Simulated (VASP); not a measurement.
Here is a VASP 6.6.1 calculation.

The input INCAR:

```
SYSTEM = Zr2Cl
PREC = Accurate
ENCUT = 600
EDIFF = 1E-7
ISMEAR = 0
SIGMA = 0.1
LREAL = .FALSE.
LASPH = .TRUE.
NELM = 80
ALGO = Normal
ISIF = 3
LWAVE = .FALSE.
LCHARG = .FALSE.
GGA = PE
IBRION = 2
NSW = 90
EDIFFG = -0.04
```

The input KPOINTS:

```
regular mesh
0
G
  4 4 4
  0 0 0
```

The input POSCAR:

```
Zr2Cl
1.0
    4.0819984800      0.0000000000      0.0000000000
    0.0000000000      4.0819984800      0.0000000000
    0.0000000000      0.0000000000      6.3599281900
Zr Cl
4 2
Direct
    0.5000000000      0.5000000000      0.0000000000
    0.0000000000      0.0000000000      0.0000000000
    0.5000000000      0.0000000000      0.2999563200
    0.0000000000      0.5000000000      0.7000436800
    0.5000000000      0.0000000000      0.7130104300
    0.0000000000      0.5000000000      0.2869895700
```

Potentials or basis: VASP PAW PBE potentials, release 64 (Zr_sv, Cl).

Launch:

```console
$ cat potpaw_PBE.64/Zr_sv/POTCAR potpaw_PBE.64/Cl/POTCAR > POTCAR
$ mpirun -np 1 vasp_std > vasp.out
```

(1) What does it give for the space group after relaxing (to 0.1 Å)?

(2) Predict the relaxed cell.

(3) What does it give for the band gap on the k mesh?

(4) What does it give for the relaxed volume?

Answers

(1) P4/nmm (No. 129).

(2) a = 4.022 Å, b = 4.022 Å, c = 7.364 Å, α = 90.00°, β = 90.00°, γ = 90.00°.

(3) zero (bands 31 and 32 overlap by 1.73 eV).

(4) 19.86 Å³/atom.

Caveat: the k points lie up to 0.39 Å⁻¹ apart in the final cell, too coarse for converged energies and pressures of a metal; a cell axis changed by over 15 % at a fixed basis, so the end point is rough.

Timing: the PBE cell relaxation behind this (6 atoms in its input) took 39 min of wall time on one MPI rank of Intel Xeon Platinum 8259CL (Skylake/Cascade Lake). The host was shared with other jobs, which can slow a run.
